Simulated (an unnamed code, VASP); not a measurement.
# Two plane-wave programs on Ge2Sb2O

```xyz
5
Lattice="3.3747 0.0000 0.0000 0.0000 3.3747 0.0000 0.0000 0.0000 9.2538" Properties=species:S:1:pos:R:3 pbc="T T T"
Ge    1.6873    1.6873    2.0051
Ge    1.6873    1.6873    7.2487
Sb    0.0000    0.0000    0.0000
Sb    0.0000    0.0000    4.6269
O     1.6873    1.6873    4.6269
```

Alike in both runs: task relaxation of cell and atoms; functional PBE; k mesh 12 × 12 × 4; occupations gaussian, width 0.1 eV; no spin polarisation.

|  | VASP | unnamed code |
| --- | --- | --- |
| version | VASP 6.6.1 | unnamed code |
| potentials or method | VASP PAW PBE potentials, release 64 (Ge_d, Sb, O) | scalar-relativistic, plane waves, PAW |
| plane-wave cutoff (eV) | 600 | 420 |
| valence electrons in the cell | 44 | 64 |

```tsv
	VASP	unnamed code	unnamed code less VASP
gap on the k mesh at the Fermi level, each at its own relaxed structure (eV)	none	none	-
relaxed volume (Å³/atom)	20.79	20.88	+0.085
relaxed length of the cell vector where the two differ most in proportion (Å)	3.392	3.402	+0.0099
```

A gap of «none» marks a metal or a gap that the smearing closes. VASP's potentials hold 44 valence electrons a cell and the unnamed code's 64, so a difference there can come from the potentials and not from the codes.

Spin-orbit coupling is off throughout.

Time and hardware:

|  | VASP | unnamed code |
| --- | --- | --- |
| wall time | not given | 68 s |
| run on | 1 core | 1 thread |
| processor | virtual AMD Turin | Intel Xeon 6975P-C (Granite Rapids) |
| launch command | `mpirun -np 1 vasp_std > vasp.out` | `dft run input.yaml --threads 1 --pin off --max-ram 2560MiB --backend cpu --events-out ev --progress --plain --runs-dir out` |

Each time is that of a single run on a host shared with other jobs, which can slow it. The unnamed code's time covers its whole relaxation, of 6 steps. The unnamed code was a development build.
